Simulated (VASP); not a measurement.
AlN:

```
CELL_PARAMETERS angstrom
-4.69531 -2.71084 5.01802
4.69531 -2.71084 5.01802
0.00000 5.42167 5.01802
ATOMIC_POSITIONS crystal
Al 0.61748 0.61446 0.26879
Al 0.60415 0.28399 0.61323
Al 0.27026 0.93826 0.27730
Al 0.95159 0.27746 0.27148
Al 0.27413 0.61736 0.60786
Al 0.61149 0.94039 0.94422
Al 0.27787 0.27818 0.93690
Al 0.93970 0.93645 0.61223
Al 0.94164 0.59923 0.93107
Al 0.88910 0.56041 0.56135
Al 0.88612 0.21764 0.88533
Al 0.55086 0.89619 0.55017
Al 0.22637 0.23335 0.55000
Al 0.56126 0.54908 0.88817
Al 0.89076 0.88496 0.22810
Al 0.57110 0.21783 0.22706
Al 0.21435 0.89332 0.88880
Al 0.21727 0.55131 0.21300
N 0.74436 0.73353 0.40295
N 0.73450 0.40979 0.73345
N 0.41335 0.07443 0.39719
N 0.07610 0.40832 0.40867
N 0.39494 0.73383 0.73140
N 0.73321 0.07941 0.07030
N 0.39948 0.40493 0.07757
N 0.07052 0.07147 0.74149
N 0.07184 0.74458 0.06977
N 0.67916 0.35259 0.34402
N 0.68112 0.01465 0.67856
N 0.34352 0.68293 0.34587
N 0.01189 0.01349 0.35604
N 0.34935 0.35764 0.67869
N 0.68535 0.67951 0.01753
N 0.35458 0.01803 0.01492
N 0.01378 0.67694 0.68190
N 0.01673 0.34531 0.02029
```

* Program: VASP 6.6.1
* Task: relaxation of the atoms
* Functional: PBE
* Potentials or basis: VASP PAW PBE potentials, release 64 (Al, N)
* Cutoff: 520 eV
* k mesh: 2 × 2 × 2, shifted
* Occupations: gaussian, width 0.02 eV
* Spin: no spin polarisation

At the start: pressure 1.1 GPa; volume 10.65 Å³/atom.

Problem. Where does the relaxation end?

Solution. Over 14 steps the energy falls by 44.4 meV/atom at a fixed cell; space group P1 (No. 1, to 0.1 Å) before, P6_3mc (No. 186, to 0.1 Å).

Step by step:
```
step  energy change (eV)  largest force (eV/Å)  pressure (GPa)
   1              0.0000                2.6371            1.05
   2             -1.1778                1.6376           -0.02
   3             -1.3833                0.8563           -0.19
   4             -1.5323                0.4388           -0.25
   5             -1.5408                0.3539           -0.27
   6             -1.5797                0.1770           -0.26
   7             -1.5821                0.2280           -0.26
   8             -1.5940                0.1027           -0.26
   9             -1.5947                0.1163           -0.26
  10             -1.5979                0.0590           -0.26
  11             -1.5980                0.0661           -0.26
  12             -1.5993                0.0342           -0.26
  13             -1.5993                0.0378           -0.26
  14             -1.5998                0.0207           -0.26
```

Final structure:
```xyz
36
Lattice="-4.6953 -2.7108 5.0180 4.6953 -2.7108 5.0180 0.0000 5.4217 5.0180" Properties=species:S:1:pos:R:3 pbc="T T T"
Al    0.0025   -1.8147    7.5156
Al   -1.5630    0.8957    7.5164
Al    3.1329   -1.8156    7.5159
Al   -3.1277   -1.8161    7.5161
Al    1.5683    0.8957    7.5154
Al    1.5677    0.8957   12.5335
Al    0.0029    3.6058    7.5155
Al    0.0028   -1.8162   12.5335
Al   -1.5615    0.8955   12.5327
Al   -1.5623   -0.9123   10.0250
Al   -3.1277    1.7999   10.0245
Al    1.5691   -0.9123   10.0248
Al    0.0040    1.7998    5.0073
Al    0.0031    1.7977   10.0242
Al    0.0019   -3.6220   10.0248
Al   -1.5621   -0.9125    5.0085
Al    3.1329    1.7997   10.0235
Al    1.5672   -0.9122    5.0063
N     0.0030   -1.8147    9.4302
N    -1.5624    0.8948    9.4310
N    -1.5610    0.8949    4.4128
N     1.5682    0.8952    4.4131
N     1.5683    0.8946    9.4289
N    -3.1273   -1.8145    4.4125
N     0.0028   -1.8163    4.4122
N     0.0028    3.6066    4.4123
N     3.1326   -1.8150    4.4104
N    -1.5628   -0.9118    6.9227
N    -3.1279    1.7991    6.9215
N     1.5679   -0.9115    6.9210
N     0.0026    1.7983    1.9034
N     0.0028    1.7987    6.9219
N     0.0034   -3.6214    6.9208
N    -1.5622   -0.9122    1.9022
N     3.1334    1.7991    6.9204
N     1.5679   -0.9117    1.9031
```

The PBE relaxation behind this (36 atoms in its input) took 14 min on one NVIDIA H100 GPU, with one MPI rank of AMD EPYC 7R13 (Zen 3). Launch command: `mpirun -np 1 vasp_std > vasp.out`. The host and GPU were shared, so the time is rough.
